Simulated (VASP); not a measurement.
The system is PtS2.

```
CELL_PARAMETERS angstrom
3.36400 0.00000 0.00000
-1.68200 3.07668 0.00000
0.00000 0.00000 5.12271
ATOMIC_POSITIONS crystal
Pt 0.00000 0.00000 0.00000
S 0.32796 0.65591 0.24818
S 0.67204 0.34409 0.75182
```

This cell differs from its parent crystal: uniaxial x strain -5.3%.

Base run:

* Program: VASP 6.6.1
* Functional: PBE
* Potentials or basis: VASP PAW PBE potentials, release 64 (Pt, S)
* Cutoff: 500 eV
* k mesh: 12 × 12 × 6
* Occupations: fermi-dirac, width 0.02 eV
* Spin: no spin polarisation

Its results: band gap on the k mesh 0.56 eV (least direct gap 0.82 eV); pressure 9.2 GPa; largest force 0.084 eV/Å.

Q: The run is repeated on the same cell with these changes: functional from PBE to r2SCAN; cutoff from 500 eV to 550 eV; occupations from fermi-dirac, width 0.02 eV to gaussian, width 0.01 eV. What comes out?

A: Band gap on the k mesh 0.72 eV (least direct gap 1.00 eV); pressure 7.5 GPa; largest force 0.050 eV/Å.

Caveats: spin-orbit coupling is left out, which moves the levels of the heavy elements; the stress differs along the axes, from 4 to 15 GPa (at least some runs); the stress differs along the axes, from 3 to 14 GPa (at least some runs); the PAW data sets were made with another functional, which shifts forces and pressure a little (at least some runs).

A k mesh can miss the band edges.

Wall times with 3 atoms in the input: PBE single point, 4.7 min; r2SCAN single point, 26 min. They ran on one MPI rank of virtual AMD Turin. Launch command: `mpirun -np 1 vasp_std > vasp.out`. This isn't a like-for-like benchmark. The hosts were shared with other jobs.
